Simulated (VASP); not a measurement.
NaBeH3, 5 atoms in the cell. Symmetry: P4/mmm, No. 123, tetragonal system. Conventional cell: a = 3.238 Å, b = 3.238 Å, c = 3.562 Å, α = 90.00°, β = 90.00°, γ = 90.00°. Na (site symmetry 4/mmm) has 12 H at 2.29 to 2.41 Å and 8 Be at 2.90 Å within 3.0 Å. Within 2.2 Å of Be (site symmetry 4/mmm) lie 6 H at 1.62 to 1.78 Å. H (site symmetry mmm) has 2 Be at 1.62 Å within 2.2 Å. Within 2.5 Å of H (site symmetry 4/mmm) lie 2 Be at 1.78 Å and 4 Na at 2.29 Å and 8 H at 2.41 Å. 

| Item | Value |
| --- | --- |
| Program | VASP 6.6.1 |
| Task | single point |
| Functional | r2SCAN |
| Potentials or basis | VASP PAW PBE potentials, release 64 (Na_pv, Be, H) |
| Cutoff | 660 eV |
| k mesh | 6 × 6 × 6 |
| Occupations | gaussian, width 0.05 eV |
| Spin | no spin polarisation |
| Dipole correction | no |
| Further INCAR settings | ALGO = Normal; EDIFF = 1e-06; NBANDS = 14 |

Potentials or basis: VASP PAW PBE potentials, release 64 (Na_pv, Be, H).

The run is started by

```sh
$ cat potpaw_PBE.64/Na_pv/POTCAR potpaw_PBE.64/Be/POTCAR potpaw_PBE.64/H/POTCAR > POTCAR
$ cp INCAR.step1 INCAR
$ mpirun -np 1 vasp_std > vasp.out
$ cp INCAR.step2 INCAR
$ mpirun -np 1 vasp_std > vasp.out
```

Hardware: 1 thread of Intel(R) Xeon(R) Processor (Emerald Rapids), with other jobs on the host.

Task: How long does it take, and how much memory?

Result: Run time: 96 s on 1 thread of Intel(R) Xeon(R) Processor (Emerald Rapids), with other jobs on the host, peak memory 0.18 GiB. Counts: k points 40.
